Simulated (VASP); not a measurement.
# Rb3Hg (Pm-3m) in VASP: single point with LDA

Aim: the single point of Rb3Hg with LDA.

All numbers are computed with VASP 6.6.1; they aren't measurements. Logs are shortened: lines on timing, memory, paths and dates and some standing lists are left out, and cuts for length are marked.

## (1) The cell of the first run

It takes space group Pm-3m (No. 221, cubic). The conventional cell has a = 6.330 Å, b = 6.330 Å, c = 6.330 Å, α = 90.00°, β = 90.00°, γ = 90.00°. Rb (site symmetry 4/mmm) has 8 Rb at 4.48 Å and 4 Hg at 4.48 Å within 5.9 Å. Hg (site symmetry m-3m) has 12 Rb at 4.48 Å within 5.9 Å.

## (2) Single point, LDA

The input, INCAR:

```
SYSTEM = Rb3Hg
PREC = Accurate ; ENCUT = 500
EDIFF = 1E-6 ; ISMEAR = -1
SIGMA = 0.02 ; LREAL = .False.
LASPH = .True. ; NELM = 120
ALGO = Normal ; ISIF = 2
LWAVE = .False. ; LCHARG = .True.
LELF = .True. ; LVHAR = .True.
NBANDS = 28 ; GGA_COMPAT = .False.
```

The input, KPOINTS:

```
Automatic mesh
0
Gamma
  2 2 2
  0 0 0
```

The input, POSCAR:

```
Rb3Hg
1.0
    6.3302200000      0.0000000000      0.0000000000
    0.0000000000      6.3302200000      0.0000000000
    0.0000000000      0.0000000000      6.3302200000
Rb Hg
3 1
Direct
    0.0000000000      0.5000000000      0.5000000000
    0.5000000000      0.0000000000      0.5000000000
    0.5000000000      0.5000000000      0.0000000000
    0.0000000000      0.0000000000      0.0000000000
```

Potentials or basis: VASP PAW LDA potentials, release 64 (Rb_sv, Hg).

Launch:

```console
$ cat potpaw_LDA.64/Rb_sv/POTCAR potpaw_LDA.64/Hg/POTCAR > POTCAR
$ mpirun -np 1 vasp_std > vasp.out
```

OUTCAR:

```text
SYSTEM = Rb3Hg
   PREC = Accurate
   ENCUT = 500
   EDIFF = 1E-6
   ISMEAR = -1
   LREAL = .False.
   LASPH = .True.
   NELM = 120
   ISIF = 2

 ion  position               nearest neighbor table
   1  0.000  0.500  0.500-   2 4.48   3 4.48   4 4.48   3 4.48   4 4.48   2 4.48   4 4.48   4 4.48
                             2 4.48   3 4.48   3 4.48   2 4.48
   2  0.500  0.000  0.500-   1 4.48   3 4.48   4 4.48   3 4.48   4 4.48   1 4.48   3 4.48   3 4.48
                             1 4.48   4 4.48   4 4.48   1 4.48
   3  0.500  0.500  0.000-   1 4.48   2 4.48   4 4.48   1 4.48   2 4.48   2 4.48   4 4.48   2 4.48
                             1 4.48   4 4.48   1 4.48   4 4.48
   4  0.000  0.000  0.000-   1 4.48   2 4.48   3 4.48   1 4.48   2 4.48   1 4.48   3 4.48   1 4.48
                             2 4.48   3 4.48   2 4.48   3 4.48

  LATTYP: Found a simple cubic cell.
 ALAT       =     6.3302200000

  Lattice vectors:

 A1 = (   6.3302200000,   0.0000000000,   0.0000000000)
 A2 = (   0.0000000000,   6.3302200000,   0.0000000000)
 A3 = (   0.0000000000,   0.0000000000,   6.3302200000)

Analysis of symmetry for initial positions (statically):
=====================================================================
 Subroutine PRICEL returns:
 Original cell was already a primitive cell.

 Routine SETGRP: Setting up the symmetry group for a
 simple cubic supercell.

 Subroutine GETGRP returns: Found 48 space group operations
 (whereof 48 operations were pure point group operations)
 out of a pool of 48 trial point group operations.

The static configuration has the point symmetry O_h .

Analysis of symmetry for dynamics (positions and initial velocities):
=====================================================================
 Subroutine PRICEL returns:
 Original cell was already a primitive cell.

 Routine SETGRP: Setting up the symmetry group for a
 simple cubic supercell.

 Subroutine GETGRP returns: Found 48 space group operations
 (whereof 48 operations were pure point group operations)
 out of a pool of 48 trial point group operations.

The dynamic configuration has the point symmetry O_h .

 Subroutine INISYM returns: Found 48 space group operations
 (whereof 48 operations are pure point group operations),
 and found     1 'primitive' translations

----------------------------------------------------------------------------------------

                                     Primitive cell

  volume of cell :     253.6626

  direct lattice vectors                    reciprocal lattice vectors
     6.330220000  0.000000000  0.000000000     0.157972393  0.000000000  0.000000000
     0.000000000  6.330220000  0.000000000     0.000000000  0.157972393  0.000000000
     0.000000000  0.000000000  6.330220000     0.000000000  0.000000000  0.157972393

  length of vectors
     6.330220000  6.330220000  6.330220000     0.157972393  0.157972393  0.157972393

  position of ions in fractional coordinates (direct lattice)
     0.000000000  0.500000000  0.500000000
     0.500000000  0.000000000  0.500000000
     0.500000000  0.500000000  0.000000000
     0.000000000  0.000000000  0.000000000

  ion indices of the primitive-cell ions
   primitive index   ion index
                 1           1
                 2           2
                 3           3
                 4           4

----------------------------------------------------------------------------------------

 KPOINTS: Automatic mesh

Automatic generation of k-mesh.
 Grid dimensions read from file:
 generate k-points for:    2    2    2

 Generating k-lattice:

  Cartesian coordinates                     Fractional coordinates (reciprocal lattice)
     0.078986196  0.000000000  0.000000000     0.500000000  0.000000000  0.000000000
     0.000000000  0.078986196  0.000000000     0.000000000  0.500000000  0.000000000
     0.000000000  0.000000000  0.078986196     0.000000000  0.000000000  0.500000000

  Length of vectors
     0.078986196  0.078986196  0.078986196

  Shift w.r.t. Gamma in fractional coordinates (k-lattice)
     0.000000000  0.000000000  0.000000000

 Subroutine IBZKPT returns following result:
 ===========================================

 Found      4 irreducible k-points:

 Following reciprocal coordinates:
            Coordinates               Weight
  0.000000  0.000000  0.000000      1.000000
  0.500000  0.000000  0.000000      3.000000
  0.500000  0.500000  0.000000      3.000000
  0.500000  0.500000  0.500000      1.000000
   k-points           NKPTS =      4   k-points in BZ     NKDIM =      4   number of bands    NBANDS=     28
   number of dos      NEDOS =    301   number of ions     NIONS =      4
   total plane-waves  NPLWV = 110592
   dimension x,y,z NGX =    48 NGY =   48 NGZ =   48
   dimension x,y,z NGXF=    96 NGYF=   96 NGZF=   96
   ions per type =               3   1
   NGX,Y,Z   is equivalent  to a cutoff of  12.61, 12.61, 12.61 a.u.
   NGXF,Y,Z  is equivalent  to a cutoff of  25.21, 25.21, 25.21 a.u.
 SYSTEM =  Rb3Hg
   PREC   = accura    normal or accurate (medium, high low for compatibility)
   ISTART =      0    job   : 0-new  1-cont  2-samecut
   ICHARG =      2    charge: 1-file 2-atom 10-const
   ISPIN  =      1    spin polarized calculation?
   LNONCOLLINEAR =      F non collinear calculations
   LSORBIT =      F    spin-orbit coupling
   LASPH  =      T    aspherical Exc in radial PAW
   ENCUT  =  500.0 eV  36.75 Ry    6.06 a.u.  11.54 11.54 11.54*2*pi/ulx,y,z
   NELM   =    120;   NELMIN=  2; NELMDL= -5     # of ELM steps
   EDIFF  = 0.1E-05   stopping-criterion for ELM
   LREAL  =      F    real-space projection
   EDIFFG = 0.1E-04   stopping-criterion for IOM
   NSW    =      0    number of steps for IOM
   IBRION =     -1    ionic relax: 0-MD 1-quasi-New 2-CG
   NFREE  =      0    steps in history (QN), initial steepest desc. (CG)
   ISIF   =      2    stress and relaxation
   ISYM   =      2    0-nonsym 1-usesym 2-fastsym
   POTIM  = 0.5000    time-step for ionic-motion
   TEBEG  =    0.0;   TEEND  =   0.0 temperature during run
   PSTRESS=    0.0 pullay stress
   NELECT =      39.0000    total number of electrons
   NUPDOWN=      -1.0000    fix difference up-down
   EMIN   =  10.00;   EMAX   =-10.00  energy-range for DOS
   EFERMI =   0.00;   METHOD = LEGACY
   ISMEAR =    -1;   SIGMA  =   0.02  broadening in eV -4-tet -1-fermi 0-gaus
   EFERMI_NEDOS =   21; number of points for ismear=-14 and -15
   IALGO  =     38    algorithm
   IMIX   =      4    mixing-type and parameters
     AMIX     =   0.40;   BMIX     =  1.00
     AMIX_MAG =   1.60;   BMIX_MAG =  1.00
  volume/ion in A,a.u.               =      63.42       427.95
  Fermi-wavevector in a.u.,A,eV,Ry     =   0.877023  1.657333 10.465180  0.769169
  Thomas-Fermi vector in A             =   1.996914
   LORBIT       =      0    0 simple, 1 ext, 2 COOP (PROOUT), +10 PAW based schemes
   GGA     = CA    functional components
   LHFCALC =     F    Hartree Fock is set to
   AEXX    =    0.0000 exact exchange contribution
   IVDW    =     0    specifies the selected vdW correction
   LEPSILON=     F    determine dielectric tensor
   LRPA    =     F    only Hartree local field effects (RPA)
 non-spin polarized calculation
  energy-cutoff  :      500.00
  volume of cell :      253.66
 maximum number of plane-waves:      6488
 NGX is ok and might be reduce to    48

 number of electron      39.0000004 magnetization

 Free energy of the ion-electron system (eV)
  ---------------------------------------------------
  ext. energy  EPLUGINS =         0.00000000
  ---------------------------------------------------
  free energy    TOTEN  =        -4.08898242 eV

  energy without entropy =       -4.07943307  energy(sigma->0) =       -4.08420774

 E-fermi :   0.4113     XC(G=0):  -6.6822

 val. band max:        0.3974831050   @ k =   0.5000   0.5000   0.0000
 cond. band min:       0.6457614408   @ k =   0.5000   0.5000   0.5000
 fundamental gap:      0.2482783358
 Fermi energy:         0.4113453175

 k-point     1 :       0.0000    0.0000    0.0000
  band No.  band energies     occupation
      1     -28.3465      2.00000
      2     -28.3258      2.00000
      3     -28.3258      2.00000
      4     -12.6057      2.00000
      5     -12.6057      2.00000
      6     -12.6057      2.00000
[... 20 lines left out ...]
     27       2.5939      0.00000
     28       2.5939      0.00000

 k-point     2 :       0.5000    0.0000    0.0000
  band No.  band energies     occupation
      1     -28.3396      2.00000
      2     -28.3327      2.00000
      3     -28.3258      2.00000
      4     -12.5677      2.00000
      5     -12.5677      2.00000
      6     -12.5111      2.00000
[... 20 lines left out ...]
     27       2.9108      0.00000
     28       3.7791      0.00000

 k-point     3 :       0.5000    0.5000    0.0000
  band No.  band energies     occupation
      1     -28.3326      2.00000
      2     -28.3326      2.00000
      3     -28.3326      2.00000
      4     -12.6015      2.00000
      5     -12.5805      2.00000
      6     -12.5046      2.00000
[... 20 lines left out ...]
     27       3.2371      0.00000
     28       3.2371      0.00000

 k-point     4 :       0.5000    0.5000    0.5000
  band No.  band energies     occupation
      1     -28.3326      2.00000
      2     -28.3326      2.00000
      3     -28.3326      2.00000
      4     -12.6900      2.00000
      5     -12.5785      2.00000
      6     -12.5785      2.00000
[... 20 lines left out ...]
     27       4.1092      0.00000
     28       4.1092      0.00000

------------------------ aborting loop because EDIFF is reached ----------------------------------------

  FORCE on cell =-STRESS in cart. coord.  units (eV):
  Direction    XX          YY          ZZ          XY          YZ          ZX
  --------------------------------------------------------------------------------------
  -------------------------------------------------------------------------------------
  Total       -1.3871497     -1.3871497     -1.3871497      0.0000000      0.0000000      0.0000000
  in kB       -8.7614808     -8.7614808     -8.7614808      0.0000000      0.0000000      0.0000000
  external PRESSURE =      -8.7614808 kB  Pullay stress =       0.0000000 kB

 VOLUME and BASIS-vectors are now :
 -----------------------------------------------------------------------------
  energy-cutoff  :      500.00
  volume of cell :      253.66
      direct lattice vectors                 reciprocal lattice vectors
     6.330220000  0.000000000  0.000000000     0.157972393  0.000000000  0.000000000
     0.000000000  6.330220000  0.000000000     0.000000000  0.157972393  0.000000000
     0.000000000  0.000000000  6.330220000     0.000000000  0.000000000  0.157972393

 POSITION                                       TOTAL-FORCE (eV/Angst)
 -----------------------------------------------------------------------------------
      0.00000      3.16511      3.16511         0.000000      0.000000      0.000000
      3.16511      0.00000      3.16511         0.000000      0.000000      0.000000
      3.16511      3.16511      0.00000         0.000000      0.000000      0.000000
      0.00000      0.00000      0.00000         0.000000      0.000000      0.000000
 -----------------------------------------------------------------------------------
    total drift:                                0.000000     -0.000000     -0.000000

  FREE ENERGIE OF THE ION-ELECTRON SYSTEM (eV)
  ---------------------------------------------------
  free  energy   TOTEN  =        -4.0889824159 eV

  energy  without entropy=       -4.0794330689  energy(sigma->0) =       -4.08420774
```

Run time: 22 s. Hardware: 1 thread of Intel Xeon (Emerald Rapids), shared host; peak memory 0.25 GiB.

Results:

| Property | Result |
| --- | --- |
| Free energy | -4.0890 eV |
| Pressure | -0.9 GPa |
| Band gap on the k mesh | zero (an odd number of electrons rules out a gap without spin polarisation) |

Caveat: the k points lie up to 0.50 Å⁻¹ apart, too coarse for converged energies and pressures of a metal; spin-orbit coupling is left out, which moves the levels of the heavy elements.

The gap in the log of VASP goes by the Fermi energy; the results here count the filled bands.